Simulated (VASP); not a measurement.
# BaZrO3 in VASP: notebook, part 3 of 3

VASP 6.6.1.

**4. Single point, PBE+D3(BJ)**

INCAR reads:

```
SYSTEM = BaZrO3
PREC     = Accurate       ! precision mode
ENCUT    = 1340           ! plane-wave cutoff, eV
EDIFF    = 1E-6           ! SCF threshold, eV
ISMEAR   = 0              ! smearing method
SIGMA    = 0.02           ! smearing width, eV
LREAL    = .FALSE.        ! projectors in reciprocal space
LASPH    = .TRUE.         ! aspherical terms in the spheres
NELM     = 120            ! most SCF steps
ALGO     = Normal         ! electronic algorithm
ISIF     = 2              ! what is computed and relaxed
LWAVE    = .FALSE.        ! write WAVECAR
LCHARG   = .FALSE.        ! write CHGCAR
GGA      = PE             ! functional
IVDW     = 12             ! dispersion correction
NBANDS   = 28             ! bands
GGA_COMPAT= .FALSE.
```

KPOINTS reads:

```
regular mesh
0
G
  6 6 6
  0 0 0
```

POSCAR reads:

```
BaZrO3
1.0
    4.1000074701      0.0000000000      0.0000000000
    0.0000000000      4.1000074701      0.0000000000
    0.0000000000      0.0000000000      4.1000074701
Ba Zr O
1 1 3
Direct
    0.0000000000      0.0000000000      0.0000000000
    0.5000000000      0.5000000000      0.5000000000
    0.5000000000      0.0000000000      0.5000000000
    0.5000000000      0.5000000000      0.0000000000
    0.0000000000      0.5000000000      0.5000000000
```

Potentials or basis: VASP PAW PBE potentials, release 64 (Ba_sv, Zr_sv, O_h).

Launch:

```
$ cat potpaw_PBE.64/Ba_sv/POTCAR potpaw_PBE.64/Zr_sv/POTCAR potpaw_PBE.64/O_h/POTCAR > POTCAR
$ mpirun -np 1 vasp_std > vasp.out
```

OUTCAR:

```text
SYSTEM = BaZrO3
   PREC = Accurate
   ENCUT = 1340
   EDIFF = 1E-6
   ISMEAR = 0
   LREAL = .FALSE.
   LASPH = .TRUE.
   NELM = 120
   ISIF = 2
   GGA = PE
   IVDW = 12
 IVDW          = 12

 ion  position               nearest neighbor table
   1  0.000  0.000  0.000-   3 2.90   4 2.90   5 2.90   3 2.90   5 2.90   4 2.90   5 2.90   5 2.90
                             3 2.90   4 2.90   3 2.90   4 2.90   2 3.55   2 3.55   2 3.55   2 3.55
   2  0.500  0.500  0.500-   3 2.05   4 2.05   5 2.05   4 2.05   3 2.05   5 2.05   1 3.55   1 3.55
                             1 3.55   1 3.55   1 3.55   1 3.55   1 3.55   1 3.55
   3  0.500  0.000  0.500-   2 2.05   2 2.05   1 2.90   1 2.90   1 2.90   1 2.90
   4  0.500  0.500  0.000-   2 2.05   2 2.05   1 2.90   1 2.90   1 2.90   1 2.90
   5  0.000  0.500  0.500-   2 2.05   2 2.05   1 2.90   1 2.90   1 2.90   1 2.90

  LATTYP: Found a simple cubic cell.
 ALAT       =     4.1000074701

  Lattice vectors:

 A1 = (   4.1000074701,   0.0000000000,   0.0000000000)
 A2 = (   0.0000000000,   4.1000074701,   0.0000000000)
 A3 = (   0.0000000000,   0.0000000000,   4.1000074701)

Analysis of symmetry for initial positions (statically):
=====================================================================
 Subroutine PRICEL returns:
 Original cell was already a primitive cell.

 Routine SETGRP: Setting up the symmetry group for a
 simple cubic supercell.

 Subroutine GETGRP returns: Found 48 space group operations
 (whereof 48 operations were pure point group operations)
 out of a pool of 48 trial point group operations.

The static configuration has the point symmetry O_h .

Analysis of symmetry for dynamics (positions and initial velocities):
=====================================================================
 Subroutine PRICEL returns:
 Original cell was already a primitive cell.

 Routine SETGRP: Setting up the symmetry group for a
 simple cubic supercell.

 Subroutine GETGRP returns: Found 48 space group operations
 (whereof 48 operations were pure point group operations)
 out of a pool of 48 trial point group operations.

The dynamic configuration has the point symmetry O_h .

 Subroutine INISYM returns: Found 48 space group operations
 (whereof 48 operations are pure point group operations),
 and found     1 'primitive' translations

----------------------------------------------------------------------------------------

                                     Primitive cell

  volume of cell :      68.9214

  direct lattice vectors                    reciprocal lattice vectors
     4.100007470  0.000000000  0.000000000     0.243901995  0.000000000  0.000000000
     0.000000000  4.100007470  0.000000000     0.000000000  0.243901995  0.000000000
     0.000000000  0.000000000  4.100007470     0.000000000  0.000000000  0.243901995

  length of vectors
     4.100007470  4.100007470  4.100007470     0.243901995  0.243901995  0.243901995

  position of ions in fractional coordinates (direct lattice)
     0.000000000  0.000000000  0.000000000
     0.500000000  0.500000000  0.500000000
     0.500000000  0.000000000  0.500000000
     0.500000000  0.500000000  0.000000000
     0.000000000  0.500000000  0.500000000

  ion indices of the primitive-cell ions
   primitive index   ion index
                 1           1
                 2           2
                 3           3
[... 32 lines left out ...]
  0.166667  0.000000  0.000000      6.000000
  0.333333  0.000000  0.000000      6.000000
  0.500000  0.000000  0.000000      3.000000
  0.166667  0.166667  0.000000     12.000000
  0.333333  0.166667  0.000000     24.000000
[... 12 lines left out ...]
  0.500000  0.500000  0.333333      6.000000
  0.500000  0.500000  0.500000      1.000000
   k-points           NKPTS =     20   k-points in BZ     NKDIM =     20   number of bands    NBANDS=     28
   number of dos      NEDOS =    301   number of ions     NIONS =      5
   total plane-waves  NPLWV = 125000
   dimension x,y,z NGX =    50 NGY =   50 NGZ =   50
   dimension x,y,z NGXF=   100 NGYF=  100 NGZF=  100
   ions per type =               1   1   3
   NGX,Y,Z   is equivalent  to a cutoff of  20.27, 20.27, 20.27 a.u.
   NGXF,Y,Z  is equivalent  to a cutoff of  40.55, 40.55, 40.55 a.u.
 SYSTEM =  BaZrO3
   PREC   = accura    normal or accurate (medium, high low for compatibility)
   ISTART =      0    job   : 0-new  1-cont  2-samecut
   ICHARG =      2    charge: 1-file 2-atom 10-const
   ISPIN  =      1    spin polarized calculation?
   LNONCOLLINEAR =      F non collinear calculations
   LSORBIT =      F    spin-orbit coupling
   LASPH  =      T    aspherical Exc in radial PAW
   ENCUT  = 1340.0 eV  98.49 Ry    9.92 a.u.  12.24 12.24 12.24*2*pi/ulx,y,z
   NELM   =    120;   NELMIN=  2; NELMDL= -5     # of ELM steps
   EDIFF  = 0.1E-05   stopping-criterion for ELM
   LREAL  =      F    real-space projection
   EDIFFG = 0.1E-04   stopping-criterion for IOM
   NSW    =      0    number of steps for IOM
   IBRION =     -1    ionic relax: 0-MD 1-quasi-New 2-CG
   NFREE  =      0    steps in history (QN), initial steepest desc. (CG)
   ISIF   =      2    stress and relaxation
   ISYM   =      2    0-nonsym 1-usesym 2-fastsym
   POTIM  = 0.5000    time-step for ionic-motion
   TEBEG  =    0.0;   TEEND  =   0.0 temperature during run
   PSTRESS=    0.0 pullay stress
   NELECT =      40.0000    total number of electrons
   NUPDOWN=      -1.0000    fix difference up-down
   EMIN   =  10.00;   EMAX   =-10.00  energy-range for DOS
   EFERMI =   0.00;   METHOD = LEGACY
   ISMEAR =     0;   SIGMA  =   0.02  broadening in eV -4-tet -1-fermi 0-gaus
   EFERMI_NEDOS =   21; number of points for ismear=-14 and -15
   IALGO  =     38    algorithm
   IMIX   =      4    mixing-type and parameters
     AMIX     =   0.40;   BMIX     =  1.00
     AMIX_MAG =   1.60;   BMIX_MAG =  1.00
  volume/ion in A,a.u.               =      13.78        93.02
  Fermi-wavevector in a.u.,A,eV,Ry     =   1.365558  2.580531 25.371449  1.864749
  Thomas-Fermi vector in A             =   2.491776
   LORBIT       =      0    0 simple, 1 ext, 2 COOP (PROOUT), +10 PAW based schemes
   GGA     = PE    functional components
   LHFCALC =     F    Hartree Fock is set to
   AEXX    =    0.0000 exact exchange contribution
   IVDW    =    12    specifies the selected vdW correction
   LEPSILON=     F    determine dielectric tensor
   LRPA    =     F    only Hartree local field effects (RPA)
 non-spin polarized calculation
 Gauss-broadening in eV      SIGMA  =   0.02
  energy-cutoff  :     1340.00
  volume of cell :       68.92
 maximum number of plane-waves:      7705
 NGX is ok and might be reduce to    50
   NGX = 25   NGY = 25   NGZ = 25

 number of electron      40.0000003 magnetization

 Free energy of the ion-electron system (eV)
  ---------------------------------------------------
  ext. energy  EPLUGINS =         0.00000000
  ---------------------------------------------------
  free energy    TOTEN  =       -41.37826732 eV

  energy without entropy =      -41.37826732  energy(sigma->0) =      -41.37826732

 E-fermi :   4.6891     XC(G=0): -11.1124

 val. band max:        4.6066215280   @ k =   0.5000   0.5000   0.5000
 cond. band min:       7.9387173658   @ k =   0.0000   0.0000   0.0000
 fundamental gap:      3.3320958379
 Fermi energy:         4.6891112421

 k-point     1 :       0.0000    0.0000    0.0000
  band No.  band energies     occupation
      1     -41.9959      2.00000
      2     -20.5129      2.00000
      3     -20.2561      2.00000
      4     -20.2561      2.00000
      5     -20.2561      2.00000
      6     -11.8650      2.00000
[... 609 lines left out ...]
     27      14.1976      0.00000
     28      14.1976      0.00000

------------------------ aborting loop because EDIFF is reached ----------------------------------------

 Edisp (eV)   -1.31563

 E8    (eV) :    -0.6164

  FORCE on cell =-STRESS in cart. coord.  units (eV):
  Direction    XX          YY          ZZ          XY          YZ          ZX
  --------------------------------------------------------------------------------------
  -------------------------------------------------------------------------------------
  Total       6.38351     6.38351     6.38351     0.00000     0.00000     0.00000
  in kB     148.39400   148.39400   148.39400     0.00000     0.00000     0.00000
  external pressure =      148.39 kB  Pullay stress =        0.00 kB

 VOLUME and BASIS-vectors are now :
 -----------------------------------------------------------------------------
  energy-cutoff  :     1340.00
  volume of cell :       68.92
      direct lattice vectors                 reciprocal lattice vectors
     4.100007470  0.000000000  0.000000000     0.243901995  0.000000000  0.000000000
     0.000000000  4.100007470  0.000000000     0.000000000  0.243901995  0.000000000
     0.000000000  0.000000000  4.100007470     0.000000000  0.000000000  0.243901995

 POSITION                                       TOTAL-FORCE (eV/Angst)
 -----------------------------------------------------------------------------------
      0.00000      0.00000      0.00000         0.000000      0.000000      0.000000
      2.05000      2.05000      2.05000         0.000000      0.000000      0.000000
      2.05000      0.00000      2.05000         0.000000      0.000000      0.000000
      2.05000      2.05000      0.00000         0.000000      0.000000      0.000000
      0.00000      2.05000      2.05000         0.000000      0.000000      0.000000
 -----------------------------------------------------------------------------------
    total drift:                                0.000000     -0.000000      0.000000

  FREE ENERGIE OF THE ION-ELECTRON SYSTEM (eV)
  ---------------------------------------------------
  free  energy   TOTEN  =       -42.6938968039 eV

  energy  without entropy=      -42.6938968039  energy(sigma->0) =      -42.69389680
```

Run time: 2.1 min. Hardware: 1 thread of AMD EPYC 7R13 (Zen 3), shared host; peak memory 0.42 GiB.

What came out:

```yaml
Free_energy: -42.6939 eV
Pressure: 14.8 GPa
Band_gap_on_the_k_mesh: 3.33 eV (least direct gap 3.46 eV)
Dispersion_energy_per_atom: -0.263 eV
```

Caveat: the cell stands under pressure; spin-orbit coupling is left out, which moves the levels of the heavy elements. A k mesh can miss the band edges.

**5. Single point, PBE (biaxial strain in the a-b plane: -1.5 %, then relaxed in part)**

INCAR: that of step 4 with these lines changed.

```diff
@@ -14,3 +14,2 @@
 GGA      = PE             ! functional
-IVDW     = 12             ! dispersion correction
 NBANDS   = 28             ! bands
```

KPOINTS is that of step 4.

POSCAR: that of step 4 with these lines changed.

```diff
@@ -2,5 +2,5 @@
 1.0
-    4.1000074701      0.0000000000      0.0000000000
-    0.0000000000      4.1000074701      0.0000000000
-    0.0000000000      0.0000000000      4.1000074701
+    4.1634096459      0.0000000000      0.0000000000
+    0.0000000000      4.1634096459      0.0000000000
+    0.0000000000      0.0000000000      4.2636953956
 Ba Zr O
```

Launch:

```
$ cat potpaw_PBE.64/Ba_sv/POTCAR potpaw_PBE.64/Zr_sv/POTCAR potpaw_PBE.64/O_h/POTCAR > POTCAR
$ mpirun -np 1 vasp_std > vasp.out
```

It took 3.5 min on 1 thread of Intel Xeon Platinum 8488C (Sapphire Rapids), shared host; peak memory 0.58 GiB.

Results (log left out):

```
Free energy            : -41.6997 eV
Pressure               : 4.5 GPa
Band gap on the k mesh : 3.13 eV (least direct gap 3.36 eV)
```

Stress tensor (GPa, compression positive):
```
6.29 0.00 0.00
0.00 6.29 0.00
0.00 0.00 0.83
```

Levels at points of the mesh, in eV from the valence-band top:
```
           k point  band 18  band 19  band 20  band 21  band 22  band 23
(0.00, 0.00, 0.00)    -0.28    -0.23    -0.23     3.13     3.13     3.23
(0.50, 0.00, 0.00)    -1.69    -0.51    -0.47     3.59     5.75     5.77
(0.50, 0.50, 0.00)    -0.85    -0.85    -0.07     5.70     5.70     6.38
(0.00, 0.00, 0.50)    -1.59    -0.46    -0.46     3.63     5.49     5.49
(0.50, 0.00, 0.50)    -1.01    -0.78    -0.13     5.48     5.73     6.34
(0.50, 0.50, 0.50)    -0.04    -0.04     0.00     5.90     5.90     6.03
```

Caveat: the cell differs from its parent crystal (biaxial strain in the a-b plane: -1.5 %, then relaxed in part); the stress differs along the axes, from 1 to 6 GPa; spin-orbit coupling is left out, which moves the levels of the heavy elements. A k mesh can miss the band edges.

**6. Summary**

```csv
level,cell,k mesh,cutoff (eV),smearing,gap on the mesh (eV),pressure (GPa)
PBE,"a = 8.454 Å, 40 atoms, atomic positions A","2 × 2 × 2, shifted",910,gaussian 0.01 eV,3.92,0.7
PBE,"a = 4.163 Å, 5 atoms, atomic positions B",6 × 6 × 6,1340,gaussian 0.02 eV,3.24,8.5
PBE+D3(BJ),"a = 4.100 Å, 5 atoms, atomic positions B",6 × 6 × 6,1340,gaussian 0.02 eV,3.33,14.8
PBE,"a = 4.163, b = 4.163, c = 4.264 Å, 5 atoms, atomic positions B",6 × 6 × 6,1340,gaussian 0.02 eV,3.13,4.5
```

Alike in all rows: task single point; potentials or basis VASP PAW PBE potentials, release 64 (Ba_sv, Zr_sv, O_h); no spin polarisation.

Caveats: spin-orbit coupling is left out, which moves the levels of the heavy elements; the cell stands under pressure (at least some runs); a shifted mesh leaves out Γ, where band edges can lie (at least some runs); the stress differs along the axes, from 1 to 6 GPa (at least some runs).

Absolute energies hang on the potentials; compare differences alone.
